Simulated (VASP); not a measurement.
Here is a VASP 6.6.1 calculation.

INCAR

```
SYSTEM = AlN
PREC = Accurate
ENCUT = 520
EDIFF = 1E-6
ISMEAR = 0
SIGMA = 0.05
LREAL = .FALSE.
LASPH = .TRUE.
NELM = 120
ALGO = Normal
ISIF = 2
LWAVE = .FALSE.
LCHARG = .FALSE.
LDIPOL = .TRUE.
IDIPOL = 3
DIPOL = 0.5 0.5 0.365
GGA = PE
IVDW = 12
NBANDS = 16
GGA_COMPAT = .FALSE.
NELMDL = -8
```

File KPOINTS:

```
regular mesh
0
G
  9 9 1
  0 0 0
```

The input POSCAR:

```
AlN
1.0
    3.1210849907      0.0000000000      0.0000000000
   -1.5605424954      2.7029388893      0.0000000000
    0.0000000000      0.0000000000     17.5000000000
Al N
2 2
Direct
    0.3333333333      0.6666666667      0.2571428571
    1.2222222222     -0.2222222222      0.4725714286
    0.6666666667      0.3333333333      0.2571428571
    0.8888888889      0.1111111111      0.4725714286
```

Potentials or basis: VASP PAW PBE potentials, release 64 (Al, N).

Command:

```console
$ cat potpaw_PBE.64/Al/POTCAR potpaw_PBE.64/N/POTCAR > POTCAR
$ mpirun -np 1 vasp_std > vasp.out
```

Task: Predict the band gap on the k mesh.

Result: 2.43 eV, indirect (least direct gap 3.22 eV).

Task: What does it give for the dispersion energy per atom?

Result: -0.129 eV.

Forces in eV/Å, atoms in the order of the input:
```
Al   0.026 -0.015  0.088
Al  -0.026  0.015 -0.088
N   -0.023  0.013 -0.035
N    0.023 -0.013  0.035
```

Time and hardware: the PBE+D3(BJ) single point behind this (4 atoms in its input) took 42 s of wall time on one MPI rank of Intel Xeon 6975P-C (Granite Rapids). The host was shared with other jobs, which can slow a run.
